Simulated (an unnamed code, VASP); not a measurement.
**YbOs: VASP beside the unnamed code**

INCAR

```
PREC     = Accurate       # precision mode
ENCUT    = 520            # plane-wave cutoff, eV
EDIFF    = 1E-7           # SCF threshold, eV
ISMEAR   = 0              # smearing method
SIGMA    = 0.05           # smearing width, eV
LREAL    = False          # projectors in reciprocal space
LASPH    = True           # aspherical terms in the spheres
NELM     = 150            # most SCF steps
ALGO     = Normal         # electronic algorithm
ISIF     = 2              # what is computed and relaxed
LWAVE    = False          # write WAVECAR
LCHARG   = True           # write CHGCAR
MAGMOM   = 0 0 0 0 0 0    # initial moments
LORBIT   = 11             # projections on sites
LSORBIT  = True           # spin-orbit coupling
GGA_COMPAT= False        
LORBMOM  = True         
LMAXMIX  = 6              # l up to which the mixer works
GGA      = PE             # functional
LVHAR    = True         
NBANDS   = 44             # bands
```

KPOINTS

```
regular mesh
0
Gamma
  10 10 10
```

The input POSCAR:

```
YbOs
1.0
    3.3545099948      0.0000000000      0.0000000000
    0.0000000000      3.3545099948      0.0000000000
    0.0000000000      0.0000000000      3.3545099948
Yb Os
1 1
Direct
    0.0000000000      0.0000000000      0.0000000000
    0.5000000000      0.5000000000      0.5000000000
```

Input for the unnamed code:

```yaml
crystal:
  lattice:
    - [3.3545099948, 0.0, 0.0]
    - [0.0, 3.3545099948, 0.0]
    - [0.0, 0.0, 3.3545099948]
  atoms:
    - { symbol: Yb, position: [0.0, 0.0, 0.0] }
    - { symbol: Os, position: [0.5, 0.5, 0.5] }
basis:
  ecutwfc: 420
  ecutrho_ratio: 4
kpoints:
  mp_grid: { grid: [10, 10, 10] }
hamiltonian:
  xc: pbe
scf:
  occupations: { method: gaussian, width: 0.05 }
output:
  forces: true
  stress: true
  eigenvalues: true
  populations: true
  hubbard: { sites: [{ species: Yb, l: f }] }
  dos: { projected: true, de: 0.02 }
  write_density: true
  write_potential: true
  elf: true
  volumetric_format: npy
magnetization:
  noncollinear: true
  spin_orbit: true
```

Alike in both runs: task single point; functional PBE; k mesh 10 × 10 × 10; occupations gaussian, width 0.05 eV; non-collinear spin, spin-orbit coupling.

|  | VASP | unnamed code |
| --- | --- | --- |
| version | VASP 6.6.1 | unnamed code |
| potentials or method | VASP PAW PBE potentials, release 64 (Yb, Os) | plane waves, PAW |
| plane-wave cutoff (eV) | 520 | 420 |
| valence electrons in the cell | 32 | 40 |

The unnamed code gave:

- pressure (GPa): 0.2

Problem. What did VASP give for the same quantities?

Solution. Pressure (GPa): 0.6.

With one functional, cell and mesh, what is left measures potentials, basis and numerics. VASP's potentials hold 32 valence electrons a cell and the unnamed code's 40, so a difference there can come from the potentials and not from the codes.

Time and hardware:

|  | VASP | unnamed code |
| --- | --- | --- |
| wall time | not given | 19 s |
| run on | 1 core | 2 threads |
| processor | Intel Xeon Platinum 8488C (Sapphire Rapids) | Arm Neoverse V2 |
| launch command | `mpirun -np 1 vasp_ncl > vasp.out` | `dft run input.yaml --threads 2 --pin off --max-ram 2662MiB --backend cpu --events-out ev --progress --plain --runs-dir out` |

Each run was timed once on a host shared with other jobs, which can slow it. A time includes anything else that the run computed. The unnamed code was a development build. These times show the scale of the cost.
